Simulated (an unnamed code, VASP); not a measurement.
## Rb2Ag3 in VASP and in the unnamed code

The input INCAR:

```
SYSTEM = Rb2Ag3
PREC = Accurate ; ENCUT = 600
EDIFF = 1E-6 ; ISMEAR = 0
SIGMA = 0.1 ; LREAL = .False.
LASPH = .True. ; NELM = 80
ALGO = Fast ; ISIF = 3
LWAVE = .False. ; LCHARG = .False.
GGA = PE ; IBRION = 2
NSW = 90 ; EDIFFG = -0.04
```

The input KPOINTS:

```
Automatic mesh
0
Gamma
  6 6 4
  0 0 0
```

Contents of POSCAR:

```
Rb2Ag3
1.0
    5.0822720600      0.0000000000      0.0000000000
   -2.5411360300      4.4013767200      0.0000000000
    0.0000000000      0.0000000000      7.0881271300
Rb Ag
2 3
Direct
    0.0000000000      0.0000000000      0.7459198700
    0.0000000000      0.0000000000      0.2540801300
    0.6254892900      0.0000000000      0.5000000000
    0.0000000000      0.6254892900      0.5000000000
    0.3745107100      0.3745107100      0.5000000000
```

Input for the unnamed code:

```yaml
crystal:
  lattice:
    - [5.08227206, 0.0, 0.0]
    - [-2.54113603, 4.40137672, 0.0]
    - [0.0, 0.0, 7.08812713]
  atoms:
    - { symbol: Rb, position: [0.0, 0.0, 0.74591987] }
    - { symbol: Rb, position: [0.0, 0.0, 0.25408013] }
    - { symbol: Ag, position: [0.62548929, 0.0, 0.5] }
    - { symbol: Ag, position: [0.0, 0.62548929, 0.5] }
    - { symbol: Ag, position: [0.37451071, 0.37451071, 0.5] }
basis:
  ecutwfc: 420
kpoints:
  mp_grid: { grid: [6, 6, 4] }
hamiltonian:
  xc: pbe
scf:
  occupations: { method: gaussian, width: 0.1 }
  lower_state_search: "off"
output:
  forces: true
  stress: true
  eigenvalues: true
relax:
  adjacent_minimum: "off"
  f_tol: 0.04
  max_steps: 70
  cell: { stress_tol: 0.4 }
```

Alike in both runs: task relaxation of cell and atoms; functional PBE; k mesh 6 × 6 × 4; occupations gaussian, width 0.1 eV; no spin polarisation.

|  | VASP | unnamed code |
| --- | --- | --- |
| version | VASP 6.6.1 | unnamed code |
| potentials or method | VASP PAW PBE potentials, release 64 (Rb_sv, Ag) | scalar-relativistic, plane waves, PAW |
| plane-wave cutoff (eV) | 600 | 420 |
| valence electrons in the cell | 51 | 75 |

```tsv
	VASP	unnamed code	unnamed code less VASP
gap on the k mesh at the Fermi level, each at its own relaxed structure (eV)	none	none	-
relaxed volume (Å³/atom)	50.38	50.14	-0.236
relaxed length of the cell vector where the two differ most in proportion (Å)	9.588	9.519	-0.0685
```

A gap of «none» marks a metal or a gap that the smearing closes. VASP's potentials hold 51 valence electrons a cell and the unnamed code's 75, so a difference there can come from the potentials and not from the codes.

Noted on VASP's run: the volume moved by over 15 %.

How long it took:

|  | VASP | unnamed code |
| --- | --- | --- |
| wall time | not given | 51 s |
| run on | 1 core | 1 thread |
| processor | Intel Xeon 6975P-C (Granite Rapids) | AMD EPYC 9R45 (Zen 5) |
| launch command | `mpirun -np 1 vasp_std > vasp.out` | `dft run input.yaml --threads 1 --pin off --max-ram 2560MiB --backend cpu --events-out ev --progress --plain --runs-dir out` |

Each time is that of a single run on a shared host, so it is rough. The unnamed code's time covers its whole relaxation, of 13 steps. The unnamed code was a development build.
